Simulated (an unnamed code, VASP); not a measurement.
One calculation of Li2S, two programs

```
Li S
1.0
     0.00000    2.85400    2.85400
     2.85400    0.00000    2.85400
     2.85400    2.85400    0.00000
Li S
2 1
Direct
  0.24747 0.24747 0.24747
  0.74747 0.74747 0.74747
  0.00000 0.00000 0.00000
```

Change from the starting cell: all Li atoms moved +0.025 Å, as atom 1 towards its neighbour atom 3 (S) at 2.472 Å.

Alike in both runs: task single point; functional r2SCAN; k mesh 8 × 8 × 8; occupations gaussian, width 0.05 eV; no spin polarisation.

```csv
,VASP,unnamed code
version,VASP 6.6.1,unnamed code
potentials or method,"VASP PAW PBE potentials, release 64 (Li_sv, S), cutoff 830 eV","scalar-relativistic, plane waves, PAW"
valence electrons in the cell,12,12
```

The unnamed code gave:

| Item | Value |
| --- | --- |
| gap on the k mesh at the Fermi level (eV) | 3.88 |
| least direct gap on the mesh (eV) | 4.91 |
| pressure (GPa) | -0.4 |
| rms of the force components (eV/Å) | 0.039 |

Task: What did VASP give for the same quantities?

Result: gap on the k mesh at the Fermi level (eV): 3.86; least direct gap on the mesh (eV): 5.00; pressure (GPa): -0.5; rms of the force components (eV/Å): 0.042.

VASP's potentials were made for PBE, not for r2SCAN. Atom by atom the forces differ by 0.006 eV/Å (rms over components). The functional is the same, so the differences come from potentials, cutoffs and numerics.

Time and hardware:

|  | VASP | unnamed code |
| --- | --- | --- |
| wall time | not given | 8.6 s |
| run on | 1 core | 1 thread |
| processor | Intel Xeon 6975P-C (Granite Rapids) | Arm Neoverse V1 |
| launch command | `mpirun -np 1 vasp_std > vasp.out` | `dft run input.yaml --threads 1 --pin off --max-ram 2560MiB --backend cpu --events-out ev --progress --plain --runs-dir out` |

Each run was timed once on a shared host, so it is rough. A run may also have computed things that aren't shown. The unnamed code was a development build.
